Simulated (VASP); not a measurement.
Input of a VASP 6.6.1 run:

INCAR

```
PREC = Accurate
ENCUT = 520
EDIFF = 1E-6
ISMEAR = 0
SIGMA = 0.1
LREAL = F
LASPH = T
NELM = 80
ALGO = Normal
ISIF = 2
LWAVE = F
LCHARG = T
GGA = PS
LELF = T
LVHAR = T
NBANDS = 32
```

Contents of KPOINTS:

```
regular mesh
0
Gamma
  12 12 12
```

File POSCAR:

```
VN2
1.0
   -2.1497703870      2.1497703870      2.4833910320
    2.1497703870     -2.1497703870      2.4833910320
    2.1497703870      2.1497703870     -2.4833910320
V N
2 4
Direct
    0.2500000000      0.2500000000      0.0000000000
    0.7500000000      0.7500000000      0.0000000000
    0.1135126828      0.6135126828      0.7270253656
    0.6135126828      0.8864873172      0.5000000000
    0.8864873172      0.3864873172      0.2729746344
    0.3864873172      0.1135126828      0.5000000000
```

Potentials or basis: VASP PAW PBE potentials, release 64 (V_sv, N).

Command:

```bash
$ cat potpaw_PBE.64/V_sv/POTCAR potpaw_PBE.64/N/POTCAR > POTCAR
$ mpirun -np 1 vasp_std > vasp.out
```

(1) Estimate the pressure.

(2) What does it give for the largest force?

## Answers

(1) -8.7 GPa.

(2) 0.086 eV/Å.

Caveat: the PAW data sets were made with another functional, which shifts forces and pressure a little; the run has no spin polarisation.

The PBEsol single point behind this (6 atoms in its input) took 2.6 min on one MPI rank of Intel Xeon Platinum 8488C (Sapphire Rapids). The host was shared, so the time is rough.
